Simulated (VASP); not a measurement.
Input of a VASP 6.6.1 run:

File INCAR:

```
PREC = Accurate
ENCUT = 500
EDIFF = 1E-7
ISMEAR = 0
SIGMA = 0.2
LREAL = False
LASPH = True
NELM = 200
ALGO = Normal
ISIF = 3
LWAVE = False
LCHARG = False
GGA = PE
IBRION = 2
NSW = 36
EDIFFG = -0.08
GGA_COMPAT = False
NELMIN = 4
LMAXMIX = 6
```

The input KPOINTS:

```
regular mesh
0
Gamma
  4 4 4
```

File POSCAR:

```
Ho4S
1.0
   -3.3721465100      3.3721465100      5.1330953900
    3.3721465100     -3.3721465100      5.1330953900
    3.3721465100      3.3721465100     -5.1330953900
Ho S
8 2
Direct
    0.8750000000      0.3203888400      0.9453888400
    0.3750000000      0.9296111600      0.0546111600
    0.0703888400      0.6250000000      0.9453888400
    0.6796111600      0.1250000000      0.0546111600
    0.8750000000      0.9296111600      0.5546111600
    0.3750000000      0.3203888400      0.4453888400
    0.6796111600      0.6250000000      0.5546111600
    0.0703888400      0.1250000000      0.4453888400
    0.7500000000      0.2500000000      0.5000000000
    0.0000000000      0.0000000000      0.0000000000
```

Potentials or basis: VASP PAW PBE potentials, release 64 (Ho_3, S), 4f in core.

Launch:

```sh
$ cat potpaw_PBE.64/Ho_3/POTCAR potpaw_PBE.64/S/POTCAR > POTCAR
$ mpirun -np 1 vasp_std > vasp.out
```

Problem. Predict the relaxed volume.

Solution. 27.93 Å³/atom.

Problem. Predict the space group after relaxing (to 0.1 Å).

Solution. I4_1/amd (No. 141).

Problem. Predict the band gap on the k mesh.

Solution. Zero (bands 42 and 43 overlap by 0.74 eV).

Problem. Estimate the relaxed cell.

Solution. a = 7.938 Å, b = 7.938 Å, c = 7.938 Å, α = 130.93°, β = 130.93°, γ = 71.93°.

Step by step:
```csv
step,energy change (eV),largest force (eV/Å),pressure (GPa),volume (Å³)
1,0.0000,4.7169,30.28,233.48
2,-8.4745,0.0728,-7.42,413.29
3,-10.6352,0.9979,-2.87,334.67
4,-11.8479,1.0646,-2.44,316.20
5,-12.9111,0.8385,1.04,281.09
6,-13.1709,0.0135,-0.30,283.49
7,-13.1709,0.0102,-0.30,283.48
8,-13.2548,0.0046,-0.02,280.75
9,-13.2677,0.0038,0.18,279.26
```

Caveat: the volume moved by over 15 % at a fixed basis, so the end points are rough; spin-orbit coupling is left out, which moves the levels of the heavy elements; the 4f electrons are frozen in the core, so they carry no moment and show no levels; the run has no spin polarisation. With open d or f shells a metallic result of PBE can be an artefact of self-interaction; +U or a hybrid may open a gap.

Time and hardware: the PBE cell relaxation behind this (10 atoms in its input) needed 28 min of wall time on one MPI rank of Intel Xeon Platinum 8488C (Sapphire Rapids). The host was shared, so the time is rough.
